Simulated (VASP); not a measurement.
# EuNi3 (Pm-3m) in VASP: single point with PBE

Aim: the single point of EuNi3 with PBE.

All numbers are computed with VASP 6.6.1; they aren't measurements. Logs are shortened: lines on timing, memory, paths and dates and some standing lists are left out, and cuts for length are marked.

## (1) The cell of the first run

It takes space group Pm-3m (No. 221, cubic). Conventional cell: a = 3.835 Å, b = 3.835 Å, c = 3.835 Å, α = 90.00°, β = 90.00°, γ = 90.00°. Within 3.6 Å of Eu (site symmetry m-3m) lie 12 Ni at 2.71 Å. Ni (site symmetry 4/mmm) has 4 Eu at 2.71 Å and 8 Ni at 2.71 Å within 3.6 Å.

## (2) Single point, PBE, collinear spin, ferromagnetic start

The input, INCAR:

```
PREC = Accurate
ENCUT = 690
EDIFF = 1E-6
ISMEAR = -1
SIGMA = 0.05
LREAL = F
LASPH = T
NELM = 200
ALGO = Normal
ISIF = 2
LWAVE = F
LCHARG = T
ISPIN = 2
MAGMOM = 7 1 1 1
LORBIT = 11
LMAXMIX = 6
GGA = PE
LELF = T
LVHAR = T
NBANDS = 48
GGA_COMPAT = F
```

The input, KPOINTS:

```
Automatic mesh
0
Gamma
  7 7 7
```

The input, POSCAR:

```
EuNi3
1.0
    3.8353780452      0.0000000000      0.0000000000
    0.0000000000      3.8353780452      0.0000000000
    0.0000000000      0.0000000000      3.8353780452
Eu Ni
1 3
Direct
    0.0000000000      0.0000000000      0.0000000000
    0.5000000000      0.0000000000      0.5000000000
    0.0000000000      0.5000000000      0.5000000000
    0.5000000000      0.5000000000      0.0000000000
```

Potentials or basis: VASP PAW PBE potentials, release 64 (Eu, Ni_sv_GW).

Command:

```sh
$ cat potpaw_PBE.64/Eu/POTCAR potpaw_PBE.64/Ni_sv_GW/POTCAR > POTCAR
$ mpirun -np 1 vasp_std > vasp.out
```

OUTCAR:

```text
PREC = Accurate
   ENCUT = 690
   EDIFF = 1E-6
   ISMEAR = -1
   LREAL = F
   LASPH = T
   NELM = 200
   ISIF = 2
   ISPIN = 2
   LORBIT = 11
   GGA = PE

 ion  position               nearest neighbor table
   1  0.000  0.000  0.000-   2 2.71   3 2.71   4 2.71   2 2.71   3 2.71   3 2.71   4 2.71   3 2.71
                             2 2.71   4 2.71   2 2.71   4 2.71
   2  0.500  0.000  0.500-   1 2.71   1 2.71   1 2.71   1 2.71
   3  0.000  0.500  0.500-   1 2.71   1 2.71   1 2.71   1 2.71
   4  0.500  0.500  0.000-   1 2.71   1 2.71   1 2.71   1 2.71

  LATTYP: Found a simple cubic cell.
 ALAT       =     3.8353780452

  Lattice vectors:

 A1 = (   3.8353780452,   0.0000000000,   0.0000000000)
 A2 = (   0.0000000000,   3.8353780452,   0.0000000000)
 A3 = (   0.0000000000,   0.0000000000,   3.8353780452)

Analysis of symmetry for initial positions (statically):
=====================================================================
 Subroutine PRICEL returns:
 Original cell was already a primitive cell.

 Routine SETGRP: Setting up the symmetry group for a
 simple cubic supercell.

 Subroutine GETGRP returns: Found 48 space group operations
 (whereof 48 operations were pure point group operations)
 out of a pool of 48 trial point group operations.

The static configuration has the point symmetry O_h .

Analysis of symmetry for dynamics (positions and initial velocities):
=====================================================================
 Subroutine PRICEL returns:
 Original cell was already a primitive cell.

 Routine SETGRP: Setting up the symmetry group for a
 simple cubic supercell.

 Subroutine GETGRP returns: Found 48 space group operations
 (whereof 48 operations were pure point group operations)
 out of a pool of 48 trial point group operations.

The dynamic configuration has the point symmetry O_h .

Analysis of structural, dynamic, and magnetic symmetry:
=====================================================================
 Subroutine PRICEL returns:
 Original cell was already a primitive cell.

 Routine SETGRP: Setting up the symmetry group for a
 simple cubic supercell.

 Subroutine GETGRP returns: Found 48 space group operations
 (whereof 48 operations were pure point group operations)
 out of a pool of 48 trial point group operations.

The overall configuration has the point symmetry O_h .

 Subroutine INISYM returns: Found 48 space group operations
 (whereof 48 operations are pure point group operations),
 and found     1 'primitive' translations

----------------------------------------------------------------------------------------

                                     Primitive cell

  volume of cell :      56.4189

  direct lattice vectors                    reciprocal lattice vectors
     3.835378045  0.000000000  0.000000000     0.260730491  0.000000000  0.000000000
     0.000000000  3.835378045  0.000000000     0.000000000  0.260730491  0.000000000
     0.000000000  0.000000000  3.835378045     0.000000000  0.000000000  0.260730491

  length of vectors
     3.835378045  3.835378045  3.835378045     0.260730491  0.260730491  0.260730491

  position of ions in fractional coordinates (direct lattice)
     0.000000000  0.000000000  0.000000000
     0.500000000  0.000000000  0.500000000
     0.000000000  0.500000000  0.500000000
     0.500000000  0.500000000  0.000000000

  ion indices of the primitive-cell ions
   primitive index   ion index
                 1           1
                 2           2
                 3           3
                 4           4

----------------------------------------------------------------------------------------

 KPOINTS: Automatic mesh

Automatic generation of k-mesh.
 Grid dimensions read from file:
 generate k-points for:    7    7    7

 Generating k-lattice:

  Cartesian coordinates                     Fractional coordinates (reciprocal lattice)
     0.037247213  0.000000000  0.000000000     0.142857143  0.000000000  0.000000000
     0.000000000  0.037247213  0.000000000     0.000000000  0.142857143  0.000000000
     0.000000000  0.000000000  0.037247213     0.000000000  0.000000000  0.142857143

  Length of vectors
     0.037247213  0.037247213  0.037247213

  Shift w.r.t. Gamma in fractional coordinates (k-lattice)
     0.000000000  0.000000000  0.000000000

 Subroutine IBZKPT returns following result:
 ===========================================

 Found     20 irreducible k-points:

 Following reciprocal coordinates:
            Coordinates               Weight
  0.000000  0.000000  0.000000      1.000000
  0.142857  0.000000  0.000000      6.000000
  0.285714  0.000000  0.000000      6.000000
  0.428571  0.000000  0.000000      6.000000
  0.142857  0.142857  0.000000     12.000000
  0.285714  0.142857  0.000000     24.000000
[... 12 lines left out ...]
  0.428571  0.428571  0.285714     24.000000
  0.428571  0.428571  0.428571      8.000000
   k-points           NKPTS =     20   k-points in BZ     NKDIM =     20   number of bands    NBANDS=     48
   number of dos      NEDOS =    301   number of ions     NIONS =      4
   total plane-waves  NPLWV =  46656
   dimension x,y,z NGX =    36 NGY =   36 NGZ =   36
   dimension x,y,z NGXF=    72 NGYF=   72 NGZF=   72
   ions per type =               1   3
   NGX,Y,Z   is equivalent  to a cutoff of  15.60, 15.60, 15.60 a.u.
   NGXF,Y,Z  is equivalent  to a cutoff of  31.21, 31.21, 31.21 a.u.
 SYSTEM =  unknown system
   PREC   = accura    normal or accurate (medium, high low for compatibility)
   ISTART =      0    job   : 0-new  1-cont  2-samecut
   ICHARG =      2    charge: 1-file 2-atom 10-const
   ISPIN  =      2    spin polarized calculation?
   LNONCOLLINEAR =      F non collinear calculations
   LSORBIT =      F    spin-orbit coupling
   LASPH  =      T    aspherical Exc in radial PAW
   ENCUT  =  690.0 eV  50.71 Ry    7.12 a.u.   8.21  8.21  8.21*2*pi/ulx,y,z
   NELM   =    200;   NELMIN=  2; NELMDL= -5     # of ELM steps
   EDIFF  = 0.1E-05   stopping-criterion for ELM
   LREAL  =      F    real-space projection
   EDIFFG = 0.1E-04   stopping-criterion for IOM
   NSW    =      0    number of steps for IOM
   IBRION =     -1    ionic relax: 0-MD 1-quasi-New 2-CG
   NFREE  =      0    steps in history (QN), initial steepest desc. (CG)
   ISIF   =      2    stress and relaxation
   ISYM   =      2    0-nonsym 1-usesym 2-fastsym
   POTIM  = 0.5000    time-step for ionic-motion
   TEBEG  =    0.0;   TEEND  =   0.0 temperature during run
   PSTRESS=    0.0 pullay stress
   NELECT =      71.0000    total number of electrons
   NUPDOWN=      -1.0000    fix difference up-down
   EMIN   =  10.00;   EMAX   =-10.00  energy-range for DOS
   EFERMI =   0.00;   METHOD = LEGACY
   ISMEAR =    -1;   SIGMA  =   0.05  broadening in eV -4-tet -1-fermi 0-gaus
   EFERMI_NEDOS =   21; number of points for ismear=-14 and -15
   IALGO  =     38    algorithm
   IMIX   =      4    mixing-type and parameters
     AMIX     =   0.40;   BMIX     =  1.00
     AMIX_MAG =   1.60;   BMIX_MAG =  1.00
  volume/ion in A,a.u.               =      14.10        95.18
  Fermi-wavevector in a.u.,A,eV,Ry     =   1.767473  3.340040 42.504063  3.123961
  Thomas-Fermi vector in A             =   2.834851
   LORBIT       =     11    0 simple, 1 ext, 2 COOP (PROOUT), +10 PAW based schemes
   GGA     = PE    functional components
   LHFCALC =     F    Hartree Fock is set to
   AEXX    =    0.0000 exact exchange contribution
   IVDW    =     0    specifies the selected vdW correction
   LEPSILON=     F    determine dielectric tensor
   LRPA    =     F    only Hartree local field effects (RPA)
 spin polarized calculation
  energy-cutoff  :      690.00
  volume of cell :       56.42
 maximum number of plane-waves:      2340
 NGX is ok and might be reduce to    36

 number of electron      71.0000016 magnetization      -0.1540851

 number of electron      71.0000041 magnetization       5.9162214

 Free energy of the ion-electron system (eV)
  ---------------------------------------------------
  ext. energy  EPLUGINS =         0.00000000
  ---------------------------------------------------
  free energy    TOTEN  =       -30.27132750 eV

  energy without entropy =      -30.19017535  energy(sigma->0) =      -30.23075142

 E-fermi :   6.0006     XC(G=0): -12.8834

 val. band max:        6.0004709225   @ k =   0.2857   0.2857   0.1429
 cond. band min:       6.0036849962   @ k =   0.4286   0.1429   0.1429
 fundamental gap:      0.0032140737
 Fermi energy:         6.0005736937

 spin component 1

 k-point     1 :       0.0000    0.0000    0.0000
  band No.  band energies     occupation
      1     -96.5192      1.00000
      2     -96.5094      1.00000
      3     -96.5094      1.00000
      4     -56.9740      1.00000
      5     -56.9740      1.00000
      6     -56.9740      1.00000
[... 39 lines left out ...]
     46      12.5620      0.00000
     47      12.5620      0.00000
[... 908 lines left out ...]
      6     -56.9861      1.00000
[... 39 lines left out ...]
     46      13.3029      0.00000
     47      13.3029      0.00000
 Fermi energy:         6.0005736937

 spin component 2

 k-point     1 :       0.0000    0.0000    0.0000
  band No.  band energies     occupation
      1     -96.8160      1.00000
      2     -96.8063      1.00000
      3     -96.8063      1.00000
      4     -57.2531      1.00000
      5     -57.2531      1.00000
      6     -57.2531      1.00000
[... 39 lines left out ...]
     46      13.3658      0.00000
     47      13.3658      0.00000
[... 908 lines left out ...]
      6     -57.2611      1.00000
[... 39 lines left out ...]
     46      14.3608      0.00000
     47      14.3608      0.00000
 [bands above 47 left out]

------------------------ aborting loop because EDIFF is reached ----------------------------------------

  FORCE on cell =-STRESS in cart. coord.  units (eV):
  Direction    XX          YY          ZZ          XY          YZ          ZX
  --------------------------------------------------------------------------------------
  -------------------------------------------------------------------------------------
  Total        2.1270837      2.1270837      2.1270837      0.0000000     -0.0000000      0.0000000
  in kB       60.4046852     60.4046852     60.4046852      0.0000000     -0.0000000      0.0000000
  external PRESSURE =      60.4046852 kB  Pullay stress =       0.0000000 kB

 VOLUME and BASIS-vectors are now :
 -----------------------------------------------------------------------------
  energy-cutoff  :      690.00
  volume of cell :       56.42
      direct lattice vectors                 reciprocal lattice vectors
     3.835378045  0.000000000  0.000000000     0.260730491  0.000000000  0.000000000
     0.000000000  3.835378045  0.000000000     0.000000000  0.260730491  0.000000000
     0.000000000  0.000000000  3.835378045     0.000000000  0.000000000  0.260730491

 POSITION                                       TOTAL-FORCE (eV/Angst)
 -----------------------------------------------------------------------------------
      0.00000      0.00000      0.00000         0.000000      0.000000      0.000000
      1.91769      0.00000      1.91769         0.000000      0.000000      0.000000
      0.00000      1.91769      1.91769         0.000000      0.000000      0.000000
      1.91769      1.91769      0.00000         0.000000      0.000000      0.000000
 -----------------------------------------------------------------------------------
    total drift:                                0.000000      0.000000      0.000000

  FREE ENERGIE OF THE ION-ELECTRON SYSTEM (eV)
  ---------------------------------------------------
  free  energy   TOTEN  =       -30.2713275010 eV

  energy  without entropy=      -30.1901753456  energy(sigma->0) =      -30.23075142

 total charge

# of ion       s       p       d       f       tot
--------------------------------------------------
    1        2.105   5.709   0.801   6.366  14.981
    2        2.240   6.191   7.905   0.002  16.338
    3        2.240   6.191   7.905   0.002  16.338
    4        2.240   6.191   7.905   0.002  16.338
--------------------------------------------------
tot          8.824  24.281  24.516   6.373  63.995

 magnetization (x)

# of ion       s       p       d       f       tot
--------------------------------------------------
    1        0.001  -0.075   0.141   6.213   6.280
    2        0.003   0.013  -0.250   0.000  -0.235
    3        0.003   0.013  -0.250   0.000  -0.235
    4        0.003   0.013  -0.250   0.000  -0.235
--------------------------------------------------
tot          0.009  -0.038  -0.611   6.214   5.575
```

It took 9.8 min on 1 thread of Intel Xeon 6975P-C (Granite Rapids), shared host; peak memory 0.36 GiB.

Results:

```
Free energy                                           : -30.2713 eV
Pressure                                              : 6.0 GPa
Net moment                                            : 5.92 μB per cell
Site moments                                          : Eu +6.28; Ni -0.23 μB
Valence electrons inside the program's atomic spheres : Eu 14.98; Ni 16.34
```

Caveat: the cell stands under pressure; spin-orbit coupling is left out, which moves the levels of the heavy elements; semilocal functionals describe open f shells poorly, which spoils levels, moments and volumes. The state reached can hang on the start; a lower one may exist.
